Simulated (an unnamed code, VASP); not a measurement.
# Hf2CO2: VASP beside the unnamed code

INCAR

```
  PREC = Accurate
  ENCUT = 520
  EDIFF = 1E-6
  ISMEAR = 0
  SIGMA = 0.04
  LREAL = False
  LASPH = True
  NELM = 120
  ALGO = Normal
  ISIF = 2
  LWAVE = False
  LCHARG = False
  LDIPOL = True
  IDIPOL = 3
  DIPOL = 0.5 0.5 0.618
  GGA = PS
  IVDW = 12
  NBANDS = 26
  GGA_COMPAT = False
  NELMDL = -8
```

KPOINTS

```
regular mesh
0
Gamma
  12 12 1
```

POSCAR

```
Hf2CO2
1.0
    3.2353116643      0.0000000000      0.0000000000
   -1.6176558322      2.8018620904      0.0000000000
    0.0000000000      0.0000000000     26.1400000000
O Hf C
2 2 1
Direct
    0.0000000000      0.0000000000      0.5308612353
    0.3333333333      0.6666666667      0.7060703576
    0.3333333333      0.6666666667      0.5661317819
    0.0000000000      0.0000000000      0.6704773522
    0.6666666667      0.3333333333      0.6182889572
```

Input for the unnamed code:

```yaml
crystal:
  lattice:
    - [3.2353116643, 0.0, 0.0]
    - [-1.6176558322, 2.8018620904, 0.0]
    - [0.0, 0.0, 26.14]
  atoms:
    - { symbol: O, position: [0.0, 0.0, 0.5308612353] }
    - { symbol: Hf, position: [0.3333333333, 0.6666666667, 0.5661317819] }
    - { symbol: C, position: [0.6666666667, 0.3333333333, 0.6182889572] }
    - { symbol: Hf, position: [0.0, 0.0, 0.6704773522] }
    - { symbol: O, position: [0.3333333333, 0.6666666667, 0.7060703576] }
basis:
  ecutwfc: 420
kpoints:
  mp_grid: { grid: [12, 12, 1] }
hamiltonian:
  xc: pbesol
  dispersion: d3bj
scf:
  occupations: { method: gaussian, width: 0.04 }
  n_extra_bands: 7
  max_iter: 160
output:
  forces: true
  eigenvalues: true
  write_density: true
  write_potential: true
  elf: true
  volumetric_format: npy
efield:
  axis: 3
  dipole_correction: true
```

Alike in both runs: task single point; functional PBEsol; dispersion D3(BJ); k mesh 12 × 12 × 1; occupations gaussian, width 0.04 eV; no spin polarisation.

```csv
,VASP,unnamed code
version,VASP 6.6.1,unnamed code
potentials or method,"VASP PAW PBE potentials, release 64 (O, Hf_pv, C)","scalar-relativistic, plane waves, PAW"
plane-wave cutoff (eV),520,420
valence electrons in the cell,36,68
```

|  | VASP | unnamed code | unnamed code less VASP |
| --- | --- | --- | --- |
| gap on the k mesh at the Fermi level (eV) | 0.96 | 0.92 | -0.039 |
| least direct gap on the mesh (eV) | 2.11 | 2.09 | -0.015 |
| rms of the force components (eV/Å) | 0.058 | 0.038 | -0.0207 |

VASP's potentials were made for PBE, not for PBEsol. VASP's potentials hold 36 valence electrons a cell and the unnamed code's 68, so a difference there can come from the potentials and not from the codes. The unnamed code's warnings: xc potential rough in thin density.

Neither program's run includes spin-orbit coupling.

Run times:

|  | VASP | unnamed code |
| --- | --- | --- |
| wall time | not given | 5.8 s |
| run on | 1 core | 2 threads |
| processor | Intel Xeon 8259CL | Intel Xeon 6975P-C (Granite Rapids) |
| launch command | `mpirun -np 1 vasp_std > vasp.out` | `dft run input.yaml --threads 2 --pin off --max-ram 5120MiB --backend cpu --events-out ev --progress --plain --runs-dir out` |

Each time is that of a single run on a shared host, so it is rough. A run may also have computed things that aren't shown. The unnamed code was a development build.
